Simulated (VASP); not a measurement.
# Si4C in VASP: notebook

Si4C is run at these levels: PBE; tasks: single point.

Everything below comes from runs of VASP 6.6.1. Logs are shortened: lines on timing, memory, paths and dates and some standing lists are left out, and cuts for length are marked.

## Step 1: The cell of the first run

The typed cell holds 5 atoms: a = 5.162 Å, b = 5.162 Å, c = 3.519 Å, α = 90.00°, β = 90.00°, γ = 120.00°.

The cell was generated, and may not be a known phase.

## Step 2: Single point, PBE

The input, INCAR:

```
SYSTEM = Si4C
PREC = Accurate ; ENCUT = 520
EDIFF = 1E-7 ; ISMEAR = 0
SIGMA = 0.1 ; LREAL = .FALSE.
LASPH = .TRUE. ; NELM = 80
ALGO = Normal ; ISIF = 2
LWAVE = .FALSE. ; LCHARG = .FALSE.
GGA = PE ; NBANDS = 18
```

The input, KPOINTS:

```
Automatic mesh
0
G
  6 6 6
  0 0 0
```

The input, POSCAR:

```
Si4C
1.0
    5.1617733572      0.0000000000      0.0000000000
   -2.5808866786      4.4702268559      0.0000000000
    0.0000000000      0.0000000000      3.5193553184
Si C
4 1
Direct
    0.0000000000      0.0000000000      0.0000000000
    0.5000246302      0.0000000000      0.0000000000
    0.0000000000      0.5000246302      0.0000000000
    0.4999753698      0.4999753698      0.0000000000
    0.0000000000      0.0000000000      0.5000000000
```

Potentials or basis: VASP PAW PBE potentials, release 64 (Si, C).

Started as:

```bash
cat potpaw_PBE.64/Si/POTCAR potpaw_PBE.64/C/POTCAR > POTCAR
mpirun -np 1 vasp_std > vasp.out
```

OUTCAR:

```text
SYSTEM = Si4C
   PREC = Accurate
   ENCUT = 520
   EDIFF = 1E-7
   ISMEAR = 0
   LREAL = .FALSE.
   LASPH = .TRUE.
   NELM = 80
   ISIF = 2
   GGA = PE

 ion  position               nearest neighbor table
   1  0.000  0.000  0.000-   5 1.76   5 1.76   3 2.58   4 2.58   2 2.58   3 2.58   4 2.58   2 2.58

   2  0.500  0.000  0.000-   1 2.58   3 2.58   4 2.58   4 2.58   3 2.58   1 2.58
   3  0.000  0.500  0.000-   1 2.58   2 2.58   2 2.58   4 2.58   4 2.58   1 2.58
   4  0.500  0.500  0.000-   1 2.58   2 2.58   2 2.58   3 2.58   3 2.58   1 2.58
   5  0.000  0.000  0.500-   1 1.76   1 1.76

  LATTYP: Found a hexagonal cell.
 ALAT       =     5.1617733572
 C/A-ratio  =     0.6818112836

  Lattice vectors:

 A1 = (   5.1617733572,   0.0000000000,   0.0000000000)
 A2 = (  -2.5808866786,   4.4702268559,   0.0000000000)
 A3 = (   0.0000000000,   0.0000000000,   3.5193553184)

Analysis of symmetry for initial positions (statically):
=====================================================================
 Subroutine PRICEL returns:
 Original cell was already a primitive cell.

 Routine SETGRP: Setting up the symmetry group for a
 hexagonal supercell.

 Subroutine GETGRP returns: Found 12 space group operations
 (whereof 12 operations were pure point group operations)
 out of a pool of 24 trial point group operations.

The static configuration has the point symmetry D_3h.

Analysis of symmetry for dynamics (positions and initial velocities):
=====================================================================
 Subroutine PRICEL returns:
 Original cell was already a primitive cell.

 Routine SETGRP: Setting up the symmetry group for a
 hexagonal supercell.

 Subroutine GETGRP returns: Found 12 space group operations
 (whereof 12 operations were pure point group operations)
 out of a pool of 24 trial point group operations.

The dynamic configuration has the point symmetry D_3h.

 Subroutine INISYM returns: Found 12 space group operations
 (whereof 12 operations are pure point group operations),
 and found     1 'primitive' translations

----------------------------------------------------------------------------------------

                                     Primitive cell
[... 96 lines left out ...]
   NELM   =     80;   NELMIN=  2; NELMDL= -5     # of ELM steps
   EDIFF  = 0.1E-06   stopping-criterion for ELM
   LREAL  =      F    real-space projection
   EDIFFG = 0.1E-05   stopping-criterion for IOM
   NSW    =      0    number of steps for IOM
   IBRION =     -1    ionic relax: 0-MD 1-quasi-New 2-CG
   NFREE  =      0    steps in history (QN), initial steepest desc. (CG)
   ISIF   =      2    stress and relaxation
   ISYM   =      2    0-nonsym 1-usesym 2-fastsym
   POTIM  = 0.5000    time-step for ionic-motion
   TEBEG  =    0.0;   TEEND  =   0.0 temperature during run
   PSTRESS=    0.0 pullay stress
   NELECT =      20.0000    total number of electrons
   NUPDOWN=      -1.0000    fix difference up-down
   EMIN   =  10.00;   EMAX   =-10.00  energy-range for DOS
   EFERMI =   0.00;   METHOD = LEGACY
   ISMEAR =     0;   SIGMA  =   0.10  broadening in eV -4-tet -1-fermi 0-gaus
   EFERMI_NEDOS =   21; number of points for ismear=-14 and -15
   IALGO  =     38    algorithm
   IMIX   =      4    mixing-type and parameters
     AMIX     =   0.40;   BMIX     =  1.00
     AMIX_MAG =   1.60;   BMIX_MAG =  1.00
  volume/ion in A,a.u.               =      16.24       109.60
  Fermi-wavevector in a.u.,A,eV,Ry     =   1.026174  1.939187 14.327382  1.053033
  Thomas-Fermi vector in A             =   2.160053
   LORBIT       =      0    0 simple, 1 ext, 2 COOP (PROOUT), +10 PAW based schemes
   GGA     = PE    functional components
   LHFCALC =     F    Hartree Fock is set to
   AEXX    =    0.0000 exact exchange contribution
   IVDW    =     0    specifies the selected vdW correction
   LEPSILON=     F    determine dielectric tensor
   LRPA    =     F    only Hartree local field effects (RPA)
 non-spin polarized calculation
 Gauss-broadening in eV      SIGMA  =   0.10
  energy-cutoff  :      520.00
  volume of cell :       81.21
 maximum number of plane-waves:      2221
 NGX is ok and might be reduce to    40

 number of electron      20.0000003 magnetization

 Free energy of the ion-electron system (eV)
  ---------------------------------------------------
  ext. energy  EPLUGINS =         0.00000000
  ---------------------------------------------------
  free energy    TOTEN  =       -24.88080120 eV

  energy without entropy =      -24.87434236  energy(sigma->0) =      -24.87757178

 E-fermi :   6.8127     XC(G=0): -10.1485

 val. band max:        6.7525973484   @ k =   0.1667   0.1667   0.5000
 cond. band min:       6.8290182277   @ k =   0.5000   0.0000   0.3333
 fundamental gap:      0.0764208792
 Fermi energy:         6.8126553770

 k-point     1 :       0.0000    0.0000    0.0000
  band No.  band energies     occupation
      1      -7.3562      2.00000
      2      -2.7327      2.00000
      3       0.4009      2.00000
      4       0.4009      2.00000
      5       1.2877      2.00000
      6       1.3359      2.00000
[... 481 lines left out ...]
      5       0.5982      2.00000
      6       2.3824      2.00000
[... 10 lines left out ...]
     17      12.2180      0.00000
     18      14.1324      0.00000

 [... further k-points ...]

------------------------ aborting loop because EDIFF is reached ----------------------------------------

  FORCE on cell =-STRESS in cart. coord.  units (eV):
  Direction    XX          YY          ZZ          XY          YZ          ZX
  --------------------------------------------------------------------------------------
  -------------------------------------------------------------------------------------
  Total        0.0683336      0.0683336     -0.0478013      0.0000000      0.0000000      0.0000000
  in kB        1.3481973      1.3481973     -0.9431029      0.0000000      0.0000000      0.0000000
  external PRESSURE =       0.5844306 kB  Pullay stress =       0.0000000 kB

 VOLUME and BASIS-vectors are now :
 -----------------------------------------------------------------------------
  energy-cutoff  :      520.00
  volume of cell :       81.21
      direct lattice vectors                 reciprocal lattice vectors
     5.161773357  0.000000000  0.000000000     0.193731869  0.111851147  0.000000000
    -2.580886679  4.470226856  0.000000000     0.000000000  0.223702293  0.000000000
     0.000000000  0.000000000  3.519355318     0.000000000  0.000000000  0.284142949

 POSITION                                       TOTAL-FORCE (eV/Angst)
 -----------------------------------------------------------------------------------
      0.00000      0.00000      0.00000         0.000000      0.000000     -0.000000
      2.58101      0.00000      0.00000        -0.000302      0.000000     -0.000000
     -1.29051      2.23522      0.00000         0.000151     -0.000261     -0.000000
      1.29038      2.23500      0.00000         0.000151      0.000261      0.000000
      0.00000      0.00000      1.75968         0.000000      0.000000     -0.000000
 -----------------------------------------------------------------------------------
    total drift:                                0.000000      0.000000     -0.000000

  FREE ENERGIE OF THE ION-ELECTRON SYSTEM (eV)
  ---------------------------------------------------
  free  energy   TOTEN  =       -24.8808011960 eV

  energy  without entropy=      -24.8743423551  energy(sigma->0) =      -24.87757178
```

OSZICAR:

```text
N       E                     dE             d eps       ncg     rms          rms(c)
DAV:   1     0.381471354146E+02    0.38147E+02   -0.82319E+03  1008   0.928E+02
DAV:   2    -0.235511794922E+02   -0.61698E+02   -0.58874E+02  1312   0.145E+02
DAV:   3    -0.272816137056E+02   -0.37304E+01   -0.36677E+01  1268   0.322E+01
DAV:   4    -0.273318994603E+02   -0.50286E-01   -0.50187E-01  1322   0.442E+00
DAV:   5    -0.273325622377E+02   -0.66278E-03   -0.66270E-03  1296   0.495E-01    0.107E+01
DAV:   6    -0.257241504194E+02    0.16084E+01   -0.15931E+01  1258   0.216E+01    0.664E+00
DAV:   7    -0.249267133355E+02    0.79744E+00   -0.35219E+00  1164   0.877E+00    0.358E+00
DAV:   8    -0.249132157859E+02    0.13498E-01   -0.86637E-01  1140   0.437E+00    0.105E+00
DAV:   9    -0.248809904763E+02    0.32225E-01   -0.10003E-01  1126   0.161E+00    0.360E-01
DAV:  10    -0.248808241617E+02    0.16631E-03   -0.20199E-02  1138   0.705E-01    0.204E-01
DAV:  11    -0.248808304873E+02   -0.63256E-05   -0.81085E-04  1254   0.159E-01    0.876E-02
DAV:  12    -0.248808013003E+02    0.29187E-04   -0.92406E-05  1186   0.499E-02    0.173E-02
DAV:  13    -0.248808012166E+02    0.83775E-07   -0.84589E-06  1242   0.157E-02    0.116E-02
DAV:  14    -0.248808011960E+02    0.20576E-07   -0.73381E-07  1190   0.445E-03
   1 F= -.24880801E+02 E0= -.24877572E+02  d E =-.645884E-02
```

Run time: 38 s. Hardware: 1 thread of Intel Xeon Platinum 8259CL at 2.50GHz (Skylake/Cascade Lake), shared host; peak memory 0.2 GiB.

What came out:

```yaml
Free_energy: -24.8808 eV
Pressure: 0.1 GPa
Band_gap_on_the_k_mesh: zero (bands 10 and 11 overlap by 2.92 eV)
```

## Step 3: Single point, PBE

The input, INCAR:

```
ALGO = Normal
EDIFF = 1E-7
ENCUT = 520
GGA = PE
ISIF = 2
ISMEAR = 0
LASPH = T
LCHARG = F
LREAL = F
LWAVE = F
NBANDS = 18
NELM = 100
PREC = Accurate
SIGMA = 0.1
```

The input, KPOINTS:

```
k-points
0
Gamma
  12 12 10
```

The input, POSCAR:

```
Si4C
1.0
    5.1455086388      0.0000000000      0.0000000000
   -2.5727543194      4.4561411966      0.0000000000
    0.0000000000      0.0000000000      3.5428635534
Si C
4 1
Direct
    0.0000000000      0.0000000000      0.0000000000
    0.5000000000      0.0000000000      0.0000000000
    0.0000000000      0.5000000000      0.0000000000
    0.5000000000      0.5000000000      0.0000000000
    0.0000000000      0.0000000000      0.5000000000
```

Potentials or basis: VASP PAW PBE potentials, release 64 (Si, C).

Started as:

```bash
cat potpaw_PBE.64/Si/POTCAR potpaw_PBE.64/C/POTCAR > POTCAR
mpirun -np 1 vasp_std > vasp.out
```

Wall time 2.7 min (1 thread of Intel Xeon Platinum 8259CL at 2.50GHz (Skylake/Cascade Lake), shared host); peak memory 0.28 GiB.

Results (log left out):

- Free energy: -24.8191 eV
- Pressure: -0.1 GPa
- Band gap on the k mesh: zero (bands 10 and 11 overlap by 2.92 eV)

Levels at points of the mesh, in eV from the Fermi level:
| k point | band 7 | band 8 | band 9 | band 10 | band 11 | band 12 | band 13 | band 14 |
| --- | --- | --- | --- | --- | --- | --- | --- | --- |
| (0.00, 0.00, 0.00) | -5.34 | -5.34 | -1.05 | 0.71 | 1.58 | 1.58 | 4.62 | 4.62 |
| (0.50, 0.00, 0.00) | -2.13 | -1.25 | -0.41 | 0.68 | 0.92 | 1.76 | 2.30 | 2.39 |
| (0.00, 0.00, 0.50) | -4.30 | -4.30 | -3.51 | -2.07 | -2.07 | 0.58 | 0.58 | 2.97 |
| (0.50, 0.00, 0.50) | -2.66 | -1.82 | -1.74 | 0.09 | 0.22 | 0.80 | 0.92 | 2.19 |

## Step 4: Single point, PBE

The input, INCAR:

```
SYSTEM = Si4C
ALGO     = Normal         ! electronic algorithm
EDIFF    = 1E-6           ! SCF threshold, eV
ENCUT    = 520            ! plane-wave cutoff, eV
GGA      = PE             ! functional
ISIF     = 2              ! what is computed and relaxed
ISMEAR   = 0              ! smearing method
LASPH    = .TRUE.         ! aspherical terms in the spheres
LCHARG   = .FALSE.        ! write CHGCAR
LREAL    = .FALSE.        ! projectors in reciprocal space
LWAVE    = .FALSE.        ! write WAVECAR
NBANDS   = 18             ! bands
NELM     = 100            ! most SCF steps
PREC     = Accurate       ! precision mode
SIGMA    = 0.1            ! smearing width, eV
```

The input, KPOINTS:

```
k-points
0
G
  12 12 10
  0 0 0
```

Edit POSCAR of step 3 so:

```diff
@@ -2,5 +2,5 @@
 1.0
-    5.1455086388      0.0000000000      0.0000000000
-   -2.5727543194      4.4561411966      0.0000000000
-    0.0000000000      0.0000000000      3.5428635534
+    5.1455091215      0.0000000000      0.0000000000
+   -2.5727545608      4.4561416146      0.0000000000
+    0.0000000000      0.0000000000      3.5428632193
 Si C
```

Started as:

```bash
cat potpaw_PBE.64/Si/POTCAR potpaw_PBE.64/C/POTCAR > POTCAR
mpirun -np 1 vasp_std > vasp.out
```

Run time: 2.3 min. Hardware: 1 thread of Intel Xeon Platinum 8259CL at 2.50GHz (Skylake/Cascade Lake), shared host; peak memory 0.28 GiB.

It converged, with:

* Free energy: -24.8191 eV
* Pressure: -0.1 GPa
* Band gap on the k mesh: zero (bands 10 and 11 overlap by 2.92 eV)

Levels at points of the mesh, in eV from the Fermi level:
```tsv
k point	band 7	band 8	band 9	band 10	band 11	band 12	band 13	band 14
(0.00, 0.00, 0.00)	-5.34	-5.34	-1.05	0.71	1.58	1.58	4.62	4.62
(0.50, 0.00, 0.00)	-2.13	-1.25	-0.41	0.68	0.92	1.76	2.30	2.39
(0.00, 0.00, 0.50)	-4.30	-4.30	-3.51	-2.07	-2.07	0.58	0.58	2.97
(0.50, 0.00, 0.50)	-2.66	-1.82	-1.74	0.09	0.22	0.80	0.92	2.19
```

The gap in the log of VASP goes by the Fermi energy; the results here count the filled bands.